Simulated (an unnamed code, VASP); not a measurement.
# One calculation of MgO2, two programs

```
Mg O
1.0
     1.52452    0.88018    3.31928
    -1.52452    0.88018    3.31928
     0.00000   -1.76037    3.31928
Mg O
1 2
Direct
  0.00000 0.00000 0.00000
  0.42879 0.42879 0.42879
  0.57121 0.57121 0.57121
```

Change from the starting cell: strain -0.050 along x and y, -0.050 along z, atoms carried along.

Alike in both runs: task single point; functional PBEsol; k mesh 12 × 12 × 12; occupations gaussian, width 0.05 eV; no spin polarisation.

|  | VASP | unnamed code |
| --- | --- | --- |
| version | VASP 6.6.1 | unnamed code |
| potentials or method | VASP PAW PBE potentials, release 64 (Mg_sv, O) | scalar-relativistic, plane waves, PAW |
| plane-wave cutoff (eV) | 840 | 420 |
| valence electrons in the cell | 22 | 22 |

The unnamed code gave:

* gap on the k mesh at the Fermi level (eV): 3.25
* least direct gap on the mesh (eV): 3.25
* pressure (GPa): 20.9
* traceless stress, the component that is largest in VASP (GPa): 8.39
* rms of the force components (eV/Å): 0.252

Estimate VASP's values.

gap on the k mesh at the Fermi level (eV): 3.22; least direct gap on the mesh (eV): 3.22; pressure (GPa): 21.6; traceless stress, the component that is largest in VASP (GPa): 9.52; rms of the force components (eV/Å): 0.332.

VASP's potentials were made for PBE, not for PBEsol. Atom by atom the forces differ by 0.080 eV/Å (rms over components). The functional is the same, so the differences come from potentials, cutoffs and numerics.

Time and hardware:

- unnamed code: 4.7 s of wall time on 1 thread of an Intel Xeon Platinum 8259CL (Skylake/Cascade Lake), started by `dft run input.yaml --threads 1 --pin off --max-ram 2560MiB --backend cpu --events-out ev --progress --plain --runs-dir out`.

Each time is that of a single run on a shared host, so it is rough. A time includes anything else that the run computed. The unnamed code was a development build.
